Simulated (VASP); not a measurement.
The system is BeS.

```
CELL_PARAMETERS angstrom
-0.08762 2.44406 2.44406
2.44406 -0.08762 2.44406
2.44406 2.44406 -0.08762
ATOMIC_POSITIONS crystal
Be 0.99855 0.99855 0.99855
S 0.25145 0.25145 0.25145
```

This cell differs from its parent crystal: epitaxial 111 strain +4.0%.

Base run:

* Program: VASP 6.6.1
* Functional: r2SCAN
* Potentials or basis: VASP PAW PBE potentials, release 64 (Be, S)
* Cutoff: 520 eV
* k mesh: 10 × 10 × 10
* Occupations: gaussian, width 0.01 eV
* Spin: no spin polarisation

Its results: band gap on the k mesh 3.49 eV (least direct gap 5.52 eV); pressure -5.2 GPa.

**Question.** The run is repeated on the same cell with these changes: functional from r2SCAN to HSE06; k mesh from 10 × 10 × 10 to 6 × 6 × 6. What comes out?

**Answer.** Band gap on the k mesh 3.99 eV (least direct gap 5.96 eV); pressure -6.3 GPa.

Several settings changed at once.

Caveats: the cell stands under tension; the PAW data sets were made with another functional, which shifts forces and pressure a little.

A k mesh can miss the band edges.

Wall times with 2 atoms in the input: r2SCAN single point, 81 s on one MPI rank of Intel Xeon 6975P-C (Granite Rapids); HSE06 single point, 16 min on one MPI rank of Intel Xeon Platinum 8259CL (Skylake/Cascade Lake). This isn't a like-for-like benchmark. The hosts were shared with other jobs, which can slow a run.
